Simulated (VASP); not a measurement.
# SiN in VASP: single point with PBE

Aim: the single point of SiN with PBE.

Program: VASP 6.6.1. These are calculated values, not measurements. Logs are shortened: lines on timing, memory, paths and dates and some standing lists are left out, and cuts for length are marked.

### 1 The cell of the first run

The typed cell holds 8 atoms: a = 3.081 Å, b = 4.457 Å, c = 7.694 Å, α = 64.43°, β = 90.00°, γ = 69.79°.

### 2 Single point, PBE

File INCAR:

```
SYSTEM = SiN
PREC = Accurate ; ENCUT = 520
EDIFF = 1E-7 ; ISMEAR = 0
SIGMA = 0.1 ; LREAL = .FALSE.
LASPH = .TRUE. ; NELM = 100
ALGO = Normal ; ISIF = 2
LWAVE = .FALSE. ; LCHARG = .FALSE.
GGA = PE ; NBANDS = 28
```

File KPOINTS:

```
Automatic mesh
0
G
  6 6 4
  0 0 0
```

File POSCAR:

```
SiN
1.0
   -0.0840594298      3.0137221936      0.6352284298
    0.9768983837      0.6968011829      4.2922665091
    7.4858897941     -0.1644929324      1.7708015543
Si N
4 4
Direct
    0.4104587485      0.1791226771     -0.0447783051
    0.4104607016      0.1791192536      0.4552218293
    0.0895409886      0.8208773427      0.2947771971
    0.0895399640      0.8208801042      0.7947775690
    0.0379595593     -0.0759924187      0.5189980405
    0.0379587149     -0.0759911643      0.0189975646
    0.4620411581      0.0759909213      0.2310034746
    0.4620401650      0.0759932842      0.7310026298
```

Potentials or basis: VASP PAW PBE potentials, release 64 (Si, N).

Run with:

```
cat potpaw_PBE.64/Si/POTCAR potpaw_PBE.64/N/POTCAR > POTCAR
mpirun -np 1 vasp_std > vasp.out
```

OUTCAR:

```text
SYSTEM = SiN
   PREC = Accurate
   ENCUT = 520
   EDIFF = 1E-7
   ISMEAR = 0
   LREAL = .FALSE.
   LASPH = .TRUE.
   NELM = 100
   ISIF = 2
   GGA = PE

 ion  position               nearest neighbor table
   1  0.410  0.179  0.955-   6 1.81   6 1.81   8 1.96   7 1.96   4 2.38   4 2.80   3 2.80   4 2.80
                             3 2.80
   2  0.410  0.179  0.455-   5 1.81   5 1.81   7 1.96   8 1.96   3 2.38   3 2.80   4 2.80   3 2.80
                             4 2.80
   3  0.090  0.821  0.295-   7 1.81   7 1.81   6 1.96   5 1.96   2 2.38   2 2.80   1 2.80   2 2.80
                             1 2.80
   4  0.090  0.821  0.795-   8 1.81   8 1.81   5 1.96   6 1.96   1 2.38   1 2.80   2 2.80   1 2.80
                             2 2.80
   5  0.038  0.924  0.519-   2 1.81   2 1.81   4 1.96   3 1.96
   6  0.038  0.924  0.019-   1 1.81   1 1.81   3 1.96   4 1.96
   7  0.462  0.076  0.231-   3 1.81   3 1.81   2 1.96   1 1.96
   8  0.462  0.076  0.731-   4 1.81   4 1.81   1 1.96   2 1.96

  LATTYP: Found a triclinic cell.
 ALAT       =     4.4573177995
 B/A-ratio  =     1.8766971326
 C/A-ratio  =     0.6912425885
 COS(alpha) =     0.0001604639
 COS(beta)  =     0.3457766761
 COS(gamma) =     0.5414274627

  Lattice vectors:

 A1 = (   1.0609578135,  -2.3169210107,   3.6570380793)
 A2 = (  -5.4480335969,  -1.4556268954,   6.1785030341)
 A3 = (   0.0840594298,  -3.0137221936,  -0.6352284298)

Analysis of symmetry for initial positions (statically):
=====================================================================
 Subroutine PRICEL returns following result:

  LATTYP: Found a triclinic cell.
 ALAT       =     4.4573177995
 B/A-ratio  =     1.6664116635
 C/A-ratio  =     1.8594634359
 COS(alpha) =     0.0000303522
 COS(beta)  =     0.5291330662
 COS(gamma) =     0.8332517429

  Lattice vectors:

 A1 = (  -1.0609578135,   2.3169210107,  -3.6570380793)
 A2 = (   1.7050858297,   1.5378765106,  -7.0639038190)
 A3 = (  -7.5699434836,   3.1782088279,  -1.1355731091)

   2 primitive cells build up your supercell.

 Routine SETGRP: Setting up the symmetry group for a
 triclinic supercell.

 Subroutine GETGRP returns: Found  2 space group operations
 (whereof  1 operations were pure point group operations)
 out of a pool of  2 trial point group operations.

The static configuration has the point symmetry C_1 .
 The point group associated with its full space group is S_2 .

Analysis of symmetry for dynamics (positions and initial velocities):
=====================================================================
 Subroutine PRICEL returns following result:

  LATTYP: Found a triclinic cell.
 ALAT       =     4.4573177995
 B/A-ratio  =     1.6664116635
 C/A-ratio  =     1.8594634359
 COS(alpha) =     0.0000303522
 COS(beta)  =     0.5291330662
 COS(gamma) =     0.8332517429

  Lattice vectors:

 A1 = (  -1.0609578135,   2.3169210107,  -3.6570380793)
 A2 = (   1.7050858297,   1.5378765106,  -7.0639038190)
 A3 = (  -7.5699434836,   3.1782088279,  -1.1355731091)

   2 primitive cells build up your supercell.

 Routine SETGRP: Setting up the symmetry group for a
 triclinic supercell.

 Subroutine GETGRP returns: Found  2 space group operations
 (whereof  1 operations were pure point group operations)
 out of a pool of  2 trial point group operations.

The dynamic configuration has the point symmetry C_1 .
 The point group associated with its full space group is S_2 .

 Subroutine INISYM returns: Found  2 space group operations
 (whereof  1 operations are pure point group operations),
 and found     2 'primitive' translations

----------------------------------------------------------------------------------------

                                     Primitive cell

  volume of cell :      44.0216

  direct lattice vectors                    reciprocal lattice vectors
    -1.060957814  2.316921011 -3.657038079     0.470319312  1.258692357  0.387554570
     1.705085830  1.537876511 -7.063903819    -0.204258943 -0.601495628 -0.321819929
    -7.569943484  3.178208828 -1.135573109    -0.244026654 -0.311894160 -0.126805392

  length of vectors
     4.457317799  7.427726369  8.288219470     1.398465320  0.712100255  0.415820372

  position of ions in fractional coordinates (direct lattice)
     0.000084817  0.910396253  0.499975721
     0.999906295  0.589606801  0.500025240
     0.999851526  0.038069819  0.000037331
     0.000147215  0.461929751  0.999961702

  ion indices of the primitive-cell ions
   primitive index   ion index
                 1           1
                 2           4
                 3           6
                 4           8

----------------------------------------------------------------------------------------

 KPOINTS: Automatic mesh

Automatic generation of k-mesh.
 Grid dimensions read from file:
 generate k-points for:    6    6    4

 Generating k-lattice:

  Cartesian coordinates                     Fractional coordinates (reciprocal lattice)
     0.003672334  0.057550432 -0.010178470     0.166666667  0.000000000  0.000000000
    -0.010300238 -0.009283517  0.042680881    -0.000000000  0.166666667  0.000000000
     0.035474269  0.002786584 -0.008526137     0.000000000  0.000000000  0.250000000

  Length of vectors
     0.058558855  0.044876901  0.036590762

  Shift w.r.t. Gamma in fractional coordinates (k-lattice)
     0.000000000  0.000000000  0.000000000

 Subroutine IBZKPT returns following result:
 ===========================================

 Found     76 irreducible k-points:

 Following reciprocal coordinates:
            Coordinates               Weight
  0.000000  0.000000  0.000000      1.000000
  0.166667 -0.000000  0.000000      2.000000
  0.333333 -0.000000  0.000000      2.000000
  0.500000 -0.000000  0.000000      1.000000
  0.000000  0.166667  0.000000      2.000000
  0.166667  0.166667  0.000000      2.000000
[... 16 lines left out ...]
  0.333333 -0.000000  0.250000      2.000000
  0.500000  0.000000  0.250000      2.000000
 [... further k-points ...]
   k-points           NKPTS =     76   k-points in BZ     NKDIM =     76   number of bands    NBANDS=     28
   number of dos      NEDOS =    301   number of ions     NIONS =      8
   total plane-waves  NPLWV =  51840
   dimension x,y,z NGX =    24 NGY =   36 NGZ =   60
   dimension x,y,z NGXF=    48 NGYF=   72 NGZF=  120
   ions per type =               4   4
   NGX,Y,Z   is equivalent  to a cutoff of  12.95, 13.43, 12.96 a.u.
   NGXF,Y,Z  is equivalent  to a cutoff of  25.90, 26.86, 25.93 a.u.
 SYSTEM =  SiN
   PREC   = accura    normal or accurate (medium, high low for compatibility)
   ISTART =      0    job   : 0-new  1-cont  2-samecut
   ICHARG =      2    charge: 1-file 2-atom 10-const
   ISPIN  =      1    spin polarized calculation?
   LNONCOLLINEAR =      F non collinear calculations
   LSORBIT =      F    spin-orbit coupling
   LASPH  =      T    aspherical Exc in radial PAW
   ENCUT  =  520.0 eV  38.22 Ry    6.18 a.u.   5.73  8.29 14.31*2*pi/ulx,y,z
   NELM   =    100;   NELMIN=  2; NELMDL= -5     # of ELM steps
   EDIFF  = 0.1E-06   stopping-criterion for ELM
   LREAL  =      F    real-space projection
   EDIFFG = 0.1E-05   stopping-criterion for IOM
   NSW    =      0    number of steps for IOM
   IBRION =     -1    ionic relax: 0-MD 1-quasi-New 2-CG
   NFREE  =      0    steps in history (QN), initial steepest desc. (CG)
   ISIF   =      2    stress and relaxation
   ISYM   =      2    0-nonsym 1-usesym 2-fastsym
   POTIM  = 0.5000    time-step for ionic-motion
   TEBEG  =    0.0;   TEEND  =   0.0 temperature during run
   PSTRESS=    0.0 pullay stress
   NELECT =      36.0000    total number of electrons
   NUPDOWN=      -1.0000    fix difference up-down
   EMIN   =  10.00;   EMAX   =-10.00  energy-range for DOS
   EFERMI =   0.00;   METHOD = LEGACY
   ISMEAR =     0;   SIGMA  =   0.10  broadening in eV -4-tet -1-fermi 0-gaus
   EFERMI_NEDOS =   21; number of points for ismear=-14 and -15
   IALGO  =     38    algorithm
   IMIX   =      4    mixing-type and parameters
     AMIX     =   0.40;   BMIX     =  1.00
     AMIX_MAG =   1.60;   BMIX_MAG =  1.00
  volume/ion in A,a.u.               =      11.01        74.27
  Fermi-wavevector in a.u.,A,eV,Ry     =   1.215095  2.296198 20.088418  1.476457
  Thomas-Fermi vector in A             =   2.350494
   LORBIT       =      0    0 simple, 1 ext, 2 COOP (PROOUT), +10 PAW based schemes
   GGA     = PE    functional components
   LHFCALC =     F    Hartree Fock is set to
   AEXX    =    0.0000 exact exchange contribution
   IVDW    =     0    specifies the selected vdW correction
   LEPSILON=     F    determine dielectric tensor
   LRPA    =     F    only Hartree local field effects (RPA)
 non-spin polarized calculation
 Gauss-broadening in eV      SIGMA  =   0.10
  energy-cutoff  :      520.00
  volume of cell :       88.04
 maximum number of plane-waves:      2390
   NGX = 11   NGY = 17   NGZ = 29

 number of electron      36.0000000 magnetization

 Free energy of the ion-electron system (eV)
  ---------------------------------------------------
  ext. energy  EPLUGINS =         0.00000000
  ---------------------------------------------------
  free energy    TOTEN  =       -59.56980905 eV

  energy without entropy =      -59.56980905  energy(sigma->0) =      -59.56980905

 E-fermi :   8.0186     XC(G=0): -10.8074

 val. band max:        7.5828998203   @ k =   0.1667   0.5000   0.0000
 cond. band min:       9.6089185193   @ k =   0.0000   0.3333   0.0000
 fundamental gap:      2.0260186990
 Fermi energy:         8.0185503016

 k-point     1 :       0.0000    0.0000    0.0000
  band No.  band energies     occupation
      1     -11.1209      2.00000
      2      -9.0939      2.00000
      3      -9.0917      2.00000
      4      -5.7097      2.00000
      5      -0.5965      2.00000
      6      -0.1858      2.00000
[... 20 lines left out ...]
     27      14.6973      0.00000
     28      16.3075      0.00000
[... 683 lines left out ...]
 k-point    24 :       0.5000    0.0000    0.2500
  band No.  band energies     occupation
      1      -8.3583      2.00000
      2      -8.1972      2.00000
      3      -7.9833      2.00000
      4      -7.7926      2.00000
      5      -2.5748      2.00000
      6      -2.0002      2.00000
[... 20 lines left out ...]
     27      16.4008      0.00000
     28      16.5736      0.00000

 [... further k-points ...]

------------------------ aborting loop because EDIFF is reached ----------------------------------------

  FORCE on cell =-STRESS in cart. coord.  units (eV):
  Direction    XX          YY          ZZ          XY          YZ          ZX
  --------------------------------------------------------------------------------------
  -------------------------------------------------------------------------------------
  Total       -0.0074714     -0.0530455     -0.0960172     -0.0043874      0.0153200      0.0254983
  in kB       -0.1359618     -0.9653018     -1.7472846     -0.0798394      0.2787874      0.4640083
  external PRESSURE =      -0.9495161 kB  Pullay stress =       0.0000000 kB

 VOLUME and BASIS-vectors are now :
 -----------------------------------------------------------------------------
  energy-cutoff  :      520.00
  volume of cell :       88.04
      direct lattice vectors                 reciprocal lattice vectors
    -0.084059430  3.013722194  0.635228430     0.022034006  0.345302593 -0.061070821
     0.976898384  0.696801183  4.292266509    -0.061801426 -0.055701102  0.256085288
     7.485889794 -0.164492932  1.770801554     0.141897077  0.011146338 -0.034104547

 POSITION                                       TOTAL-FORCE (eV/Angst)
 -----------------------------------------------------------------------------------
      7.29117      1.20469      2.72109        -0.002385     -0.002255      0.009602
      3.54822      1.28694      1.83567        -0.002385     -0.002255      0.009602
      3.00106      0.79335      4.10230         0.002385      0.002255     -0.009602
      6.74401      0.71110      4.98771         0.002385      0.002255     -0.009602
      4.78463      0.67288      4.90924        -0.001843     -0.001120      0.006612
      1.04169      0.75512      4.02385        -0.001843     -0.001120      0.006612
      1.76466      1.40742      1.02874         0.001843      0.001120     -0.006612
      5.50760      1.32517      1.91415         0.001843      0.001120     -0.006612
 -----------------------------------------------------------------------------------
    total drift:                               -0.023027      0.003942     -0.006472

  FREE ENERGIE OF THE ION-ELECTRON SYSTEM (eV)
  ---------------------------------------------------
  free  energy   TOTEN  =       -59.5698090469 eV

  energy  without entropy=      -59.5698090469  energy(sigma->0) =      -59.56980905
```

Run time: 3.2 min. Hardware: 1 thread of Intel Xeon Platinum 8259CL at 2.50GHz (Skylake/Cascade Lake), shared host; peak memory 0.29 GiB.

What came out:

```
Free energy            : -59.5698 eV
Pressure               : -0.1 GPa
Largest force          : 0.010 eV/Å
Band gap on the k mesh : 2.03 eV
```

Forces on the atoms (eV/Å):
```
Si  -0.002 -0.002  0.010
Si  -0.002 -0.002  0.010
Si   0.002  0.002 -0.010
Si   0.002  0.002 -0.010
N   -0.002 -0.001  0.007
N   -0.002 -0.001  0.007
N    0.002  0.001 -0.007
N    0.002  0.001 -0.007
```

A k mesh can miss the band edges.
